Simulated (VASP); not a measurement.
# Eu (Im-3m) in VASP: further runs

Eu is run at these levels: r2SCAN; tasks: single point.

Program: VASP 6.6.1. These are calculated values, not measurements. Logs are shortened: lines on timing, memory, paths and dates and some standing lists are left out, and cuts for length are marked.

### Step 1. The cell of the first run

Symmetry: Im-3m, No. 229, cubic system. Conventional cell: a = 4.395 Å, b = 4.395 Å, c = 4.395 Å, α = 90.00°, β = 90.00°, γ = 90.00°. Eu (site symmetry m-3m) has 14 Eu at 3.81 to 4.39 Å within 5.0 Å.

### Step 2. Single point, r2SCAN, collinear spin, ferromagnetic start

Input file POSCAR:

```
Eu
1.0
   -2.1973685841      2.1973685841      2.1973685841
    2.1973685841     -2.1973685841      2.1973685841
    2.1973685841      2.1973685841     -2.1973685841
Eu
1
Direct
    0.0000000000      0.0000000000      0.0000000000
```

Input file INCAR.step1:

```
SYSTEM = Eu
PREC     = Accurate       ! precision mode
ENCUT    = 520            ! plane-wave cutoff, eV
ISMEAR   = 0              ! smearing method
SIGMA    = 0.05           ! smearing width, eV
LREAL    = .False.        ! projectors in reciprocal space
LASPH    = .True.         ! aspherical terms in the spheres
NELM     = 150            ! most SCF steps
ISPIN    = 2              ! spin polarisation
MAGMOM   = 7              ! initial moments
LMAXMIX  = 6              ! l up to which the mixer works
NBANDS   = 18             ! bands
GGA      = PE             ! functional
ALGO     = Normal         ! electronic algorithm
EDIFF    = 1E-4           ! SCF threshold, eV
LWAVE    = .True.         ! write WAVECAR
LCHARG   = .False.        ! write CHGCAR
```

Input file INCAR.step2:

```
SYSTEM = Eu
PREC     = Accurate       ! precision mode
ENCUT    = 520            ! plane-wave cutoff, eV
EDIFF    = 1E-6           ! SCF threshold, eV
ISMEAR   = 0              ! smearing method
SIGMA    = 0.05           ! smearing width, eV
LREAL    = .False.        ! projectors in reciprocal space
LASPH    = .True.         ! aspherical terms in the spheres
NELM     = 150            ! most SCF steps
ALGO     = Normal         ! electronic algorithm
ISIF     = 2              ! what is computed and relaxed
LWAVE    = .False.        ! write WAVECAR
LCHARG   = .False.        ! write CHGCAR
ISPIN    = 2              ! spin polarisation
MAGMOM   = 7              ! initial moments
LORBIT   = 11             ! projections on sites
LMAXMIX  = 6              ! l up to which the mixer works
METAGGA  = R2SCAN         ! meta-GGA
LMIXTAU  = .True.       
NBANDS   = 18             ! bands
ISTART   = 1
```

Input file KPOINTS:

```
regular mesh
0
Gamma
  14 14 14
  0 0 0
```

Potentials or basis: VASP PAW PBE potentials, release 64 (Eu).

Command:

```
> cat potpaw_PBE.64/Eu/POTCAR > POTCAR
> cp INCAR.step1 INCAR
> mpirun -np 1 vasp_std > vasp.out
> cp INCAR.step2 INCAR
> mpirun -np 1 vasp_std > vasp.out
```

OUTCAR:

```text
SYSTEM = Eu
   PREC = Accurate
   ENCUT = 520
   EDIFF = 1E-6
   ISMEAR = 0
   LREAL = .False.
   LASPH = .True.
   NELM = 150
   ISIF = 2
   ISPIN = 2
   LORBIT = 11
   METAGGA = R2SCAN
   ISTART = 1

 ion  position               nearest neighbor table
   1  0.000  0.000  0.000-

  LATTYP: Found a body centered cubic cell.
 ALAT       =     4.3947371682

  Lattice vectors:

 A1 = (  -2.1973685841,   2.1973685841,   2.1973685841)
 A2 = (   2.1973685841,  -2.1973685841,   2.1973685841)
 A3 = (   2.1973685841,   2.1973685841,  -2.1973685841)

Analysis of symmetry for initial positions (statically):
=====================================================================
 Subroutine PRICEL returns:
 Original cell was already a primitive cell.

 Routine SETGRP: Setting up the symmetry group for a
 body centered cubic supercell.

 Subroutine GETGRP returns: Found 48 space group operations
 (whereof 48 operations were pure point group operations)
 out of a pool of 48 trial point group operations.

The static configuration has the point symmetry O_h .

Analysis of symmetry for dynamics (positions and initial velocities):
=====================================================================
 Subroutine PRICEL returns:
 Original cell was already a primitive cell.

 Routine SETGRP: Setting up the symmetry group for a
 body centered cubic supercell.

 Subroutine GETGRP returns: Found 48 space group operations
 (whereof 48 operations were pure point group operations)
 out of a pool of 48 trial point group operations.

The dynamic configuration has the point symmetry O_h .

Analysis of structural, dynamic, and magnetic symmetry:
=====================================================================
 Subroutine PRICEL returns:
 Original cell was already a primitive cell.

 Routine SETGRP: Setting up the symmetry group for a
 body centered cubic supercell.

 Subroutine GETGRP returns: Found 48 space group operations
 (whereof 48 operations were pure point group operations)
 out of a pool of 48 trial point group operations.

The overall configuration has the point symmetry O_h .

 Subroutine INISYM returns: Found 48 space group operations
 (whereof 48 operations are pure point group operations),
 and found     1 'primitive' translations

----------------------------------------------------------------------------------------

                                     Primitive cell

  volume of cell :      42.4394

  direct lattice vectors                    reciprocal lattice vectors
    -2.197368584  2.197368584  2.197368584     0.000000000  0.227544893  0.227544893
     2.197368584 -2.197368584  2.197368584     0.227544893  0.000000000  0.227544893
     2.197368584  2.197368584 -2.197368584     0.227544893  0.227544893  0.000000000

  length of vectors
     3.805954031  3.805954031  3.805954031     0.321797074  0.321797074  0.321797074

  position of ions in fractional coordinates (direct lattice)
     0.000000000  0.000000000  0.000000000

  ion indices of the primitive-cell ions
   primitive index   ion index
                 1           1

----------------------------------------------------------------------------------------

 KPOINTS: regular mesh

Automatic generation of k-mesh.
 Grid dimensions read from file:
 generate k-points for:   14   14   14

 Generating k-lattice:

  Cartesian coordinates                     Fractional coordinates (reciprocal lattice)
     0.000000000  0.016253207  0.016253207     0.071428571  0.000000000  0.000000000
     0.016253207  0.000000000  0.016253207     0.000000000  0.071428571  0.000000000
     0.016253207  0.016253207  0.000000000     0.000000000  0.000000000  0.071428571

  Length of vectors
     0.022985505  0.022985505  0.022985505

  Shift w.r.t. Gamma in fractional coordinates (k-lattice)
     0.000000000  0.000000000  0.000000000

 Subroutine IBZKPT returns following result:
 ===========================================

 Found    104 irreducible k-points:

 Following reciprocal coordinates:
            Coordinates               Weight
  0.000000  0.000000  0.000000      1.000000
  0.071429  0.000000  0.000000     12.000000
  0.142857  0.000000  0.000000     12.000000
  0.214286  0.000000  0.000000     12.000000
  0.285714  0.000000  0.000000     12.000000
  0.357143  0.000000  0.000000     12.000000
[... 16 lines left out ...]
  0.285714  0.285714  0.000000     24.000000
  0.357143  0.285714  0.000000     24.000000
 [... further k-points ...]
   k-points           NKPTS =    104   k-points in BZ     NKDIM =    104   number of bands    NBANDS=     18
   number of dos      NEDOS =    301   number of ions     NIONS =      1
   total plane-waves  NPLWV =  21952
   dimension x,y,z NGX =    28 NGY =   28 NGZ =   28
   dimension x,y,z NGXF=    56 NGYF=   56 NGZF=   56
   ions per type =               1
   NGX,Y,Z   is equivalent  to a cutoff of  12.23, 12.23, 12.23 a.u.
[... 62 lines left out ...]
 cond. band min:       2.1188388544   @ k =  -0.3571  -0.3571   0.0714
 fundamental gap:      0.0038293084
 Fermi energy:         2.1186389962

 spin component 1

 k-point     1 :       0.0000    0.0000    0.0000
  band No.  band energies     occupation
      1     -41.0494      1.00000
      2     -19.0090      1.00000
      3     -19.0090      1.00000
      4     -19.0090      1.00000
      5      -2.8331      1.00000
      6       1.4742      1.00000
[... 10 lines left out ...]
     17       5.6882      0.00000
     18      11.7043      0.00000

 k-point     2 :       0.0714    0.0000    0.0000
  band No.  band energies     occupation
      1     -41.0476      1.00000
      2     -19.0323      1.00000
      3     -19.0160      1.00000
      4     -19.0092      1.00000
      5      -2.7100      1.00000
      6       1.4724      1.00000
[... 10 lines left out ...]
     17       5.6929      0.00000
     18      11.8322      0.00000

 k-point     3 :       0.1429    0.0000    0.0000
  band No.  band energies     occupation
      1     -41.0427      1.00000
      2     -19.0970      1.00000
      3     -19.0357      1.00000
      4     -19.0097      1.00000
      5      -2.3539      1.00000
      6       1.4672      1.00000
[... 412 lines left out ...]
 k-point    23 :       0.2857    0.2857    0.0000
  band No.  band energies     occupation
      1     -41.0105      1.00000
      2     -19.3654      1.00000
      3     -19.2453      1.00000
      4     -19.0614      1.00000
      5       0.9421      1.00000
      6       1.3928      1.00000
[... 10 lines left out ...]
     17       8.2508      0.00000
     18       8.8641      0.00000

 k-point    24 :       0.3571    0.2857    0.0000
  band No.  band energies     occupation
      1     -41.0094      1.00000
      2     -19.3479      1.00000
      3     -19.2787      1.00000
      4     -19.0637      1.00000
      5       1.1599      1.00000
      6       1.4052      1.00000
[... 10 lines left out ...]
     17       7.8486      0.00000
     18       9.3682      0.00000

 [... further k-points ...]

 spin component 2

 k-point     1 :       0.0000    0.0000    0.0000
  band No.  band energies     occupation
      1     -37.2803      1.00000
      2     -16.2692      1.00000
      3     -16.2692      1.00000
      4     -16.2692      1.00000
      5      -1.0840      1.00000
      6       5.3740      0.00000
[... 10 lines left out ...]
     17       8.2445      0.00000
     18      13.5143      0.00000

 k-point     2 :       0.0714    0.0000    0.0000
  band No.  band energies     occupation
      1     -37.2779      1.00000
      2     -16.2984      1.00000
      3     -16.2782      1.00000
      4     -16.2692      1.00000
      5      -0.9577      1.00000
      6       5.2510      0.00000
[... 10 lines left out ...]
     17       8.2504      0.00000
     18      13.6181      0.00000

 k-point     3 :       0.1429    0.0000    0.0000
  band No.  band energies     occupation
      1     -37.2713      1.00000
      2     -16.3794      1.00000
      3     -16.3032      1.00000
      4     -16.2695      1.00000
      5      -0.5950      1.00000
      6       4.9552      0.00000
[... 412 lines left out ...]
 k-point    23 :       0.2857    0.2857    0.0000
  band No.  band energies     occupation
      1     -37.2284      1.00000
      2     -16.7134      1.00000
      3     -16.5654      1.00000
      4     -16.3340      1.00000
      5       2.5728      0.00000
      6       3.3518      0.00000
[... 10 lines left out ...]
     17      10.2476      0.00000
     18      10.6653      0.00000

 k-point    24 :       0.3571    0.2857    0.0000
  band No.  band energies     occupation
      1     -37.2269      1.00000
      2     -16.6920      1.00000
      3     -16.6068      1.00000
      4     -16.3369      1.00000
      5       2.7945      0.00000
      6       3.4517      0.00000
[... 10 lines left out ...]
     17       9.9081      0.00000
     18      11.2083      0.00000

 [... further k-points ...]
[... 5 lines left out ...]
  --------------------------------------------------------------------------------------
  -------------------------------------------------------------------------------------
  Total        0.0600160      0.0600160      0.0600160      0.0000000      0.0000000     -0.0000000
  in kB        2.2657346      2.2657346      2.2657346      0.0000000      0.0000000     -0.0000000
  external PRESSURE =       2.2657346 kB  Pullay stress =       0.0000000 kB

 VOLUME and BASIS-vectors are now :
 -----------------------------------------------------------------------------
  energy-cutoff  :      520.00
  volume of cell :       42.44
      direct lattice vectors                 reciprocal lattice vectors
    -2.197368584  2.197368584  2.197368584     0.000000000  0.227544893  0.227544893
     2.197368584 -2.197368584  2.197368584     0.227544893  0.000000000  0.227544893
     2.197368584  2.197368584 -2.197368584     0.227544893  0.227544893  0.000000000

 POSITION                                       TOTAL-FORCE (eV/Angst)
 -----------------------------------------------------------------------------------
      0.00000      0.00000      0.00000         0.000000      0.000000     -0.000000
 -----------------------------------------------------------------------------------
    total drift:                               -0.000000     -0.000000     -0.000000

  FREE ENERGIE OF THE ION-ELECTRON SYSTEM (eV)
  ---------------------------------------------------
  free  energy   TOTEN  =       -39.6617846421 eV

  energy  without entropy=      -39.6594118874  energy(sigma->0) =      -39.66059826

 total charge

# of ion       s       p       d       f       tot
--------------------------------------------------
    1        2.083   5.762   0.284   6.668  14.797

 magnetization (x)

# of ion       s       p       d       f       tot
--------------------------------------------------
    1       -0.009  -0.146   0.202   6.668   6.714
```

It took 5.6 min on 1 thread of Intel Xeon 6975P-C (Granite Rapids), shared host; peak memory 0.29 GiB.

What came out:

| Item | Value |
| --- | --- |
| Free energy | -39.6618 eV |
| Pressure | 0.2 GPa |
| Net moment | 7.77 μB per cell |
| Site moments | Eu +6.71 μB |
| Valence electrons inside the program's atomic spheres | Eu 14.80 |

Caveat: the PAW data sets were made with another functional, which shifts forces and pressure a little; spin-orbit coupling is left out, which moves the levels of the heavy elements; semilocal functionals describe open f shells poorly, which spoils levels, moments and volumes.

### Step 3. Single point, r2SCAN, collinear spin, ferromagnetic start (42.62 Å³/atom)

This run uses another cell than the first one, of 42.62 Å³/atom.

Input file POSCAR:

```
Eu
1.0
   -2.2004638489      2.2004638489      2.2004638489
    2.2004638489     -2.2004638489      2.2004638489
    2.2004638489      2.2004638489     -2.2004638489
Eu
1
Direct
    0.0000000000      0.0000000000      0.0000000000
```

Input file INCAR.step1:

```
PREC = Accurate
ENCUT = 520
ISMEAR = 0
SIGMA = 0.05
LREAL = F
LASPH = T
NELM = 150
ISPIN = 2
MAGMOM = 8
LMAXMIX = 6
NBANDS = 18
GGA = PE
ALGO = Normal
EDIFF = 1E-4
LWAVE = T
LCHARG = F
```

Input file INCAR.step2:

```
PREC = Accurate
ENCUT = 520
EDIFF = 1E-7
ISMEAR = 0
SIGMA = 0.05
LREAL = F
LASPH = T
NELM = 150
ALGO = Normal
ISIF = 2
LWAVE = F
LCHARG = F
ISPIN = 2
MAGMOM = 8
LORBIT = 11
LMAXMIX = 6
METAGGA = R2SCAN
LMIXTAU = T
NBANDS = 18
ISTART = 1
```

Input file KPOINTS:

```
Automatic mesh
0
Gamma
  14 14 14
```

Potentials or basis: VASP PAW PBE potentials, release 64 (Eu).

Command:

```
> cat potpaw_PBE.64/Eu/POTCAR > POTCAR
> cp INCAR.step1 INCAR
> mpirun -np 1 vasp_std > vasp.out
> cp INCAR.step2 INCAR
> mpirun -np 1 vasp_std > vasp.out
```

Run time: 6.9 min. Hardware: 1 thread of Intel Xeon 6975P-C (Granite Rapids), shared host; peak memory 0.28 GiB.

The run converged. Its results:

```yaml
Free_energy: -39.6622 eV
Pressure: 0.2 GPa
Net_moment: 7.78 μB per cell
Site_moments: Eu +6.71 μB
Valence_electrons_inside_the_program's_atomic_spheres: Eu 14.80
```

Levels at points of the mesh, in eV from the Fermi level:
Spin up:
```csv
k point,band 8,band 9,band 10,band 11,band 12,band 13,band 14,band 15,band 16,band 17
"(0.00, 0.00, 0.00)",-0.64,-0.54,-0.54,-0.54,-0.51,1.99,1.99,1.99,3.56,3.56
"(0.50, 0.00, 0.00)",-0.66,-0.53,-0.52,-0.51,-0.49,0.38,0.45,3.57,4.27,5.99
"(0.50, 0.50, 0.50)",-0.65,-0.65,-0.65,-0.44,-0.44,-0.44,5.01,5.01,5.01,5.43
```
Spin down:
```tsv
k point	band 2	band 3	band 4	band 5	band 6	band 7	band 8	band 9
(0.00, 0.00, 0.00)	-18.39	-18.39	-18.39	-3.20	3.25	3.25	3.25	5.22
(0.50, 0.00, 0.00)	-18.94	-18.57	-18.39	-0.52	1.70	2.02	5.11	5.16
(0.50, 0.50, 0.50)	-18.77	-18.77	-18.77	0.07	0.07	5.09	5.09	5.09
```

Caveat: the PAW data sets were made with another functional, which shifts forces and pressure a little; spin-orbit coupling is left out, which moves the levels of the heavy elements; semilocal functionals describe open f shells poorly, which spoils levels, moments and volumes. The state reached can hang on the start; a lower one may exist.

### Step 4. Single point, r2SCAN, collinear spin, ferromagnetic start (44.19 Å³/atom)

This run uses another cell than the first one, of 44.19 Å³/atom.

Input file POSCAR:

```
Eu
1.0
   -2.2271210006      2.2271210006      2.2271210006
    2.2271210006     -2.2271210006      2.2271210006
    2.2271210006      2.2271210006     -2.2271210006
Eu
1
Direct
    0.0000000000      0.0000000000      0.0000000000
```

Input file INCAR.step1:

```
PREC = Accurate
ENCUT = 520
ISMEAR = 0
SIGMA = 0.05
LREAL = False
LASPH = True
NELM = 150
ISPIN = 2
MAGMOM = 8
LMAXMIX = 6
NBANDS = 18
GGA = PE
ALGO = Normal
EDIFF = 1E-4
LWAVE = True
LCHARG = False
```

Input file INCAR.step2:

```
PREC = Accurate
ENCUT = 520
EDIFF = 1E-6
ISMEAR = 0
SIGMA = 0.05
LREAL = False
LASPH = True
NELM = 150
ALGO = Normal
ISIF = 2
LWAVE = False
LCHARG = True
ISPIN = 2
MAGMOM = 8
LORBIT = 11
LMAXMIX = 6
METAGGA = R2SCAN
LMIXTAU = True
LELF = True
LVHAR = True
NBANDS = 18
ISTART = 1
```

Input file KPOINTS:

```
regular mesh
0
Gamma
  14 14 14
```

Command:

```
> cat potpaw_PBE.64/Eu/POTCAR > POTCAR
> cp INCAR.step1 INCAR
> mpirun -np 1 vasp_std > vasp.out
> cp INCAR.step2 INCAR
> mpirun -np 1 vasp_std > vasp.out
```

Run time: 7 min. Hardware: 1 thread of Intel Xeon 6975P-C (Granite Rapids), shared host; peak memory 0.31 GiB.

It converged, with:

- Free energy: -39.6624 eV
- Pressure: -0.4 GPa
- Net moment: 7.77 μB per cell
- Site moments: Eu +6.71 μB
- Valence electrons inside the program's atomic spheres: Eu 14.79

Levels at points of the mesh, in eV from the Fermi level:
Spin up:
```tsv
k point	band 8	band 9	band 10	band 11	band 12	band 13	band 14	band 15	band 16	band 17
(0.00, 0.00, 0.00)	-0.62	-0.52	-0.52	-0.52	-0.50	1.98	1.98	1.98	3.50	3.50
(0.50, 0.00, 0.00)	-0.64	-0.52	-0.51	-0.50	-0.48	0.31	0.49	3.48	4.17	5.82
(0.50, 0.50, 0.50)	-0.64	-0.64	-0.64	-0.43	-0.43	-0.43	4.81	4.81	4.81	5.28
```
Spin down:
| k point | band 3 | band 4 | band 5 | band 6 | band 7 | band 8 |
| --- | --- | --- | --- | --- | --- | --- |
| (0.00, 0.00, 0.00) | -18.43 | -18.43 | -3.17 | 3.23 | 3.23 | 3.23 |
| (0.50, 0.00, 0.00) | -18.59 | -18.44 | -0.49 | 1.73 | 1.90 | 5.02 |
| (0.50, 0.50, 0.50) | -18.78 | -18.78 | 0.15 | 0.15 | 5.03 | 5.03 |

Caveat: the PAW data sets were made with another functional, which shifts forces and pressure a little; spin-orbit coupling is left out, which moves the levels of the heavy elements; semilocal functionals describe open f shells poorly, which spoils levels, moments and volumes. The state reached can hang on the start; a lower one may exist.

### Step 5. Overview

| cell | gap on the mesh (eV) | pressure (GPa) | moment (μB) |
| --- | --- | --- | --- |
| a = 3.806 Å, angles 109.5°, 1 atom | none | 0.2 | 7.77 |
| a = 3.811 Å, angles 109.5°, 1 atom | none | 0.2 | 7.78 |
| a = 3.857 Å, angles 109.5°, 1 atom | none | -0.4 | 7.77 |

Alike in all rows: task single point; level r2SCAN; potentials or basis VASP PAW PBE potentials, release 64 (Eu); spin collinear, ferromagnetic start; k mesh 14 × 14 × 14; cutoff (eV) 520; smearing gaussian 0.05 eV.

Caveats: the PAW data sets were made with another functional, which shifts forces and pressure a little; spin-orbit coupling is left out, which moves the levels of the heavy elements; semilocal functionals describe open f shells poorly, which spoils levels, moments and volumes.

Total energies depend on the potentials used, so only differences within one code and one set of settings carry meaning.
